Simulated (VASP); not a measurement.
# Na3GeBH2 (P-62m) in VASP: relaxation of cell and atoms with PBE

Aim: the relaxation of cell and atoms of Na3GeBH2 with PBE.

Program: VASP 6.6.1. These are calculated values, not measurements. Logs are shortened: lines on timing, memory, paths and dates and some standing lists are left out, and cuts for length are marked.

### Step 1. The cell of the first run

It takes space group P-62m (No. 189, hexagonal). Conventional cell: a = 5.758 Å, b = 5.758 Å, c = 3.947 Å, α = 90.00°, β = 90.00°, γ = 120.00°. Na (site symmetry m2m) has 2 H at 1.80 Å and 1 B at 2.19 Å within 2.4 Å. Ge (site symmetry -62m) has 2 B at 1.97 Å within 2.6 Å. Within 2.6 Å of B (site symmetry -62m) lie 2 Ge at 1.97 Å and 3 Na at 2.19 Å. H (site symmetry -6) has 3 Na at 1.80 Å within 2.4 Å.

The cell was generated, and may not be a known phase.

### Step 2. Relaxation of cell and atoms, PBE

Contents of INCAR:

```
  PREC = Accurate
  ENCUT = 500
  EDIFF = 1E-7
  ISMEAR = 0
  SIGMA = 0.15
  LREAL = F
  LASPH = T
  NELM = 120
  ALGO = Normal
  ISIF = 3
  LWAVE = F
  LCHARG = F
  GGA = PE
  IBRION = 2
  NSW = 36
  EDIFFG = -0.08
  GGA_COMPAT = F
  NELMIN = 4
```

Contents of KPOINTS:

```
regular mesh
0
Gamma
  3 3 3
```

Contents of POSCAR:

```
Na3GeBH2
1.0
    5.7577176800      0.0000000000      0.0000000000
   -2.8788588400      4.9863297800      0.0000000000
    0.0000000000      0.0000000000      3.9473118100
Na Ge B H
3 1 1 2
Direct
    0.3809103900      0.0000000000      0.0000000000
    0.0000000000      0.3809103900      0.0000000000
    0.6190896100      0.6190896100      0.0000000000
    0.0000000000      0.0000000000      0.5000000000
    0.0000000000      0.0000000000      0.0000000000
    0.3333333300      0.6666666700      0.0000000000
    0.6666666700      0.3333333300      0.0000000000
```

Potentials or basis: VASP PAW PBE potentials, release 64 (Na_pv, Ge_d, B, H).

Run with:

```
$ cat potpaw_PBE.64/Na_pv/POTCAR potpaw_PBE.64/Ge_d/POTCAR potpaw_PBE.64/B/POTCAR potpaw_PBE.64/H/POTCAR > POTCAR
$ mpirun -np 1 vasp_std > vasp.out
```

OUTCAR:

```text
PREC = Accurate
   ENCUT = 500
   EDIFF = 1E-7
   ISMEAR = 0
   LREAL = F
   LASPH = T
   NELM = 120
   ISIF = 3
   GGA = PE
   IBRION = 2
   NSW = 36
   EDIFFG = -0.08
   NELMIN = 4

 ion  position               nearest neighbor table
   1  0.381  0.000  0.000-   6 1.80   7 1.80   5 2.19
   2  0.000  0.381  0.000-   7 1.80   6 1.80   5 2.19
   3  0.619  0.619  0.000-   6 1.80   7 1.80   5 2.19
   4  0.000  0.000  0.500-   5 1.97   5 1.97
   5  0.000  0.000  0.000-   4 1.97   4 1.97   1 2.19   2 2.19   3 2.19
   6  0.333  0.667  0.000-   1 1.80   2 1.80   3 1.80
   7  0.667  0.333  0.000-   2 1.80   1 1.80   3 1.80

  LATTYP: Found a hexagonal cell.
 ALAT       =     5.7577176800
 C/A-ratio  =     0.6855688364

  Lattice vectors:

 A1 = (   5.7577176800,   0.0000000000,   0.0000000000)
 A2 = (  -2.8788588400,   4.9863297800,   0.0000000000)
 A3 = (   0.0000000000,   0.0000000000,   3.9473118100)

Analysis of symmetry for initial positions (statically):
=====================================================================
 Subroutine PRICEL returns:
 Original cell was already a primitive cell.

 Routine SETGRP: Setting up the symmetry group for a
 hexagonal supercell.

 Subroutine GETGRP returns: Found 12 space group operations
 (whereof 12 operations were pure point group operations)
 out of a pool of 24 trial point group operations.

The static configuration has the point symmetry D_3h.

Analysis of symmetry for dynamics (positions and initial velocities):
=====================================================================
 Subroutine PRICEL returns:
 Original cell was already a primitive cell.

 Routine SETGRP: Setting up the symmetry group for a
 hexagonal supercell.

 Subroutine GETGRP returns: Found 12 space group operations
 (whereof 12 operations were pure point group operations)
 out of a pool of 24 trial point group operations.

The dynamic configuration has the point symmetry D_3h.

 Subroutine INISYM returns: Found 12 space group operations
 (whereof 12 operations are pure point group operations),
 and found     1 'primitive' translations

----------------------------------------------------------------------------------------

                                     Primitive cell

  volume of cell :     113.3268

  direct lattice vectors                    reciprocal lattice vectors
     5.757717680  0.000000000  0.000000000     0.173679929  0.100274154  0.000000000
    -2.878858840  4.986329780  0.000000000     0.000000000  0.200548308  0.000000000
     0.000000000  0.000000000  3.947311810     0.000000000  0.000000000  0.253336967
[... 81 lines left out ...]
   ISIF   =      3    stress and relaxation
   ISYM   =      2    0-nonsym 1-usesym 2-fastsym
   POTIM  = 0.5000    time-step for ionic-motion
   TEBEG  =    0.0;   TEEND  =   0.0 temperature during run
   PSTRESS=    0.0 pullay stress
   NELECT =      40.0000    total number of electrons
   NUPDOWN=      -1.0000    fix difference up-down
   EMIN   =  10.00;   EMAX   =-10.00  energy-range for DOS
   EFERMI =   0.00;   METHOD = LEGACY
   ISMEAR =     0;   SIGMA  =   0.15  broadening in eV -4-tet -1-fermi 0-gaus
   EFERMI_NEDOS =   21; number of points for ismear=-14 and -15
   IALGO  =     38    algorithm
   IMIX   =      4    mixing-type and parameters
     AMIX     =   0.40;   BMIX     =  1.00
     AMIX_MAG =   1.60;   BMIX_MAG =  1.00
  volume/ion in A,a.u.               =      16.19       109.25
  Fermi-wavevector in a.u.,A,eV,Ry     =   1.156957  2.186332 18.212072  1.338550
  Thomas-Fermi vector in A             =   2.293573
   LORBIT       =      0    0 simple, 1 ext, 2 COOP (PROOUT), +10 PAW based schemes
   GGA     = PE    functional components
   LHFCALC =     F    Hartree Fock is set to
   AEXX    =    0.0000 exact exchange contribution
   IVDW    =     0    specifies the selected vdW correction
   LEPSILON=     F    determine dielectric tensor
   LRPA    =     F    only Hartree local field effects (RPA)
 conjugate gradient relaxation of ions
 non-spin polarized calculation
 Gauss-broadening in eV      SIGMA  =   0.15
  energy-cutoff  :      500.00
  volume of cell :      113.33
 maximum number of plane-waves:      2919
 NGX is ok and might be reduce to    42

--------------------------------------- Ionic step        1  -------------------------------------------

 number of electron      39.9999980 magnetization

 Free energy of the ion-electron system (eV)
  ---------------------------------------------------
  ext. energy  EPLUGINS =         0.00000000
  ---------------------------------------------------
  free energy    TOTEN  =       -17.02640150 eV

  energy without entropy =      -17.01144921  energy(sigma->0) =      -17.01892535

------------------------ aborting loop because EDIFF is reached ----------------------------------------

  FORCE on cell =-STRESS in cart. coord.  units (eV):
  Direction    XX          YY          ZZ          XY          YZ          ZX
  --------------------------------------------------------------------------------------
  -------------------------------------------------------------------------------------
  Total       17.1039535     17.1039535     -8.6838736      0.0000000     -0.0000000      0.0000000
  in kB      241.8100188    241.8100190   -122.7697230      0.0000000     -0.0000000      0.0000000
  external PRESSURE =     120.2834383 kB  Pullay stress =       0.0000000 kB
[... 110 lines left out ...]
--------------------------------------- Ionic step        4  -------------------------------------------

 number of electron      40.0000012 magnetization

 E-fermi :   0.0695     XC(G=0):  -7.2506

 val. band max:       -0.6708666352   @ k =   0.3333   0.0000   0.3333
 cond. band min:       2.2612589067   @ k =   0.3333   0.0000   0.3333
 fundamental gap:      2.9321255420
 Fermi energy:         0.0695474061

 k-point     1 :       0.0000    0.0000    0.0000
  band No.  band energies     occupation
      1     -24.1676      2.00000
      2     -24.0417      2.00000
      3     -24.0417      2.00000
      4     -23.9746      2.00000
      5     -23.9746      2.00000
      6     -23.2236      2.00000
[... 355 lines left out ...]
--------------------------------------- Ionic step        9  -------------------------------------------

 number of electron      39.9999924 magnetization

 Free energy of the ion-electron system (eV)
  ---------------------------------------------------
  ext. energy  EPLUGINS =         0.00000000
  ---------------------------------------------------
  free energy    TOTEN  =       -20.49824922 eV

  energy without entropy =      -20.49824922  energy(sigma->0) =      -20.49824922

 E-fermi :  -0.1632     XC(G=0):  -6.9787

 val. band max:       -0.9258646302   @ k =   0.3333   0.0000   0.3333
 cond. band min:       1.9049678252   @ k =   0.3333   0.0000   0.3333
 fundamental gap:      2.8308324554
 Fermi energy:        -0.1632271562

 k-point     1 :       0.0000    0.0000    0.0000
  band No.  band energies     occupation
      1     -24.4342      2.00000
      2     -24.3709      2.00000
      3     -24.3709      2.00000
      4     -24.2858      2.00000
      5     -24.2858      2.00000
      6     -23.6345      2.00000
[... 185 lines left out ...]
  FREE ENERGIE OF THE ION-ELECTRON SYSTEM (eV)
  ---------------------------------------------------
  free  energy   TOTEN  =       -20.4982492203 eV

  energy  without entropy=      -20.4982492203  energy(sigma->0) =      -20.49824922

 reached required accuracy - stopping structural energy minimisation
```

OSZICAR:

```text
N       E                     dE             d eps       ncg     rms          rms(c)
DAV:   1     0.350599465456E+03    0.35060E+03   -0.21653E+04   296   0.266E+03
DAV:   2     0.239819283108E+02   -0.32662E+03   -0.32278E+03   288   0.648E+02
DAV:   3    -0.190598462635E+02   -0.43042E+02   -0.42992E+02   368   0.193E+02
[... 101 lines left out ...]
DAV:   3    -0.204982567726E+02    0.32256E-04   -0.44614E-04   344   0.153E-01    0.235E-02
DAV:   4    -0.204982501369E+02    0.66358E-05   -0.53938E-05   320   0.443E-02    0.905E-03
DAV:   5    -0.204982489712E+02    0.11657E-05   -0.35371E-06   368   0.136E-02    0.280E-03
DAV:   6    -0.204982491914E+02   -0.22020E-06   -0.10767E-06   352   0.790E-03    0.110E-03
DAV:   7    -0.204982492203E+02   -0.28894E-07   -0.29715E-07   248   0.255E-03
   9 F= -.20498249E+02 E0= -.20498249E+02  d E =-.171109E-02
```

CONTCAR:

```text
Na3GeBH2
   1.00000000000000
     7.0106593865734705    0.0000000000000000    0.0000000000000000
    -3.5053296932867353    6.0714091282375007   -0.0000000000000000
     0.0000000000000000   -0.0000000000000000    3.6889235158670335
  Na              Ge              B               H
     3     1     1     2
Direct
     0.4022101264066510    0.0000000000000000    0.0000000000000000
     0.9999999999998151    0.4022101264062813    0.0000000000000000
     0.5977898735935340    0.5977898735937189    0.0000000000000000
     0.0000000000000000    0.0000000000000000    0.5000000000000000
     0.0000000000000000    0.0000000000000000    1.0000000000000000
     0.3333333300000021    0.6666666699999979    1.0000000000000000
     0.6666666699999979    0.3333333300000021    1.0000000000000000

  0.00000000E+00  0.00000000E+00  0.00000000E+00
  0.00000000E+00  0.00000000E+00  0.00000000E+00
  0.00000000E+00  0.00000000E+00  0.00000000E+00
  0.00000000E+00  0.00000000E+00  0.00000000E+00
  0.00000000E+00  0.00000000E+00  0.00000000E+00
  0.00000000E+00  0.00000000E+00  0.00000000E+00
  0.00000000E+00  0.00000000E+00  0.00000000E+00
```

Wall time 4.1 min (1 thread of Intel Xeon 8481C, shared host); peak memory 0.23 GiB.

Results:

```
Free energy                           : -20.4982 eV
Relaxed volume                        : 22.43 Å³/atom
Relaxed cell                          : a = 7.011 Å, b = 7.011 Å, c = 3.689 Å, α = 90.00°, β = 90.00°, γ = 120.00°
Space group after relaxing (to 0.1 Å) : P-62m (No. 189)
Energy gained by relaxing             : 496.0 meV/atom
Ionic steps                           : 9
Pressure after relaxing               : -0.1 GPa
Largest force after relaxing          : 0.071 eV/Å
Band gap on the k mesh                : 2.83 eV
```

Forces on the atoms (eV/Å):
```
Na   0.071  0.000  0.000
Na  -0.035  0.061  0.000
Na  -0.035 -0.061  0.000
Ge   0.000  0.000  0.000
B    0.000  0.000  0.000
H    0.000  0.000  0.000
H    0.000  0.000  0.000
```

The path:
| step | energy change (eV) | largest force (eV/Å) | pressure (GPa) | volume (Å³) |
| --- | --- | --- | --- | --- |
| 1 | 0.0000 | 1.2740 | 12.03 | 113.33 |
| 2 | -2.9785 | 0.4278 | 4.05 | 133.14 |
| 3 | -3.3327 | 0.2167 | 3.20 | 142.06 |
| 4 | -3.3400 | 0.1772 | 3.15 | 144.24 |
| 5 | -3.4551 | 0.1282 | -0.23 | 155.32 |
| 6 | -3.4581 | 0.1351 | 0.20 | 153.66 |
| 7 | -3.4664 | 0.1105 | 0.08 | 155.14 |
| 8 | -3.4701 | 0.0814 | -0.07 | 157.04 |
| 9 | -3.4718 | 0.0708 | -0.11 | 157.02 |

Final structure:
```
Na Ge B H
1.0
     7.01066    0.00000    0.00000
    -3.50533    6.07141    0.00000
     0.00000    0.00000    3.68892
Na Ge B H
3 1 1 2
Cartesian
  2.8198 0.0000 0.0000
  5.6008 2.4420 0.0000
  2.0955 3.6294 0.0000
  0.0000 0.0000 1.8445
  0.0000 0.0000 3.6889
  0.0000 4.0476 3.6889
  3.5053 2.0238 3.6889
```

Caveat: the k points lie up to 0.57 Å⁻¹ apart in the final cell; the volume moved by over 15 % at a fixed basis, so the end points are rough; the relaxation stopped at a loose force limit of 0.08 eV/Å, so its end isn't a converged minimum. A k mesh can miss the band edges.
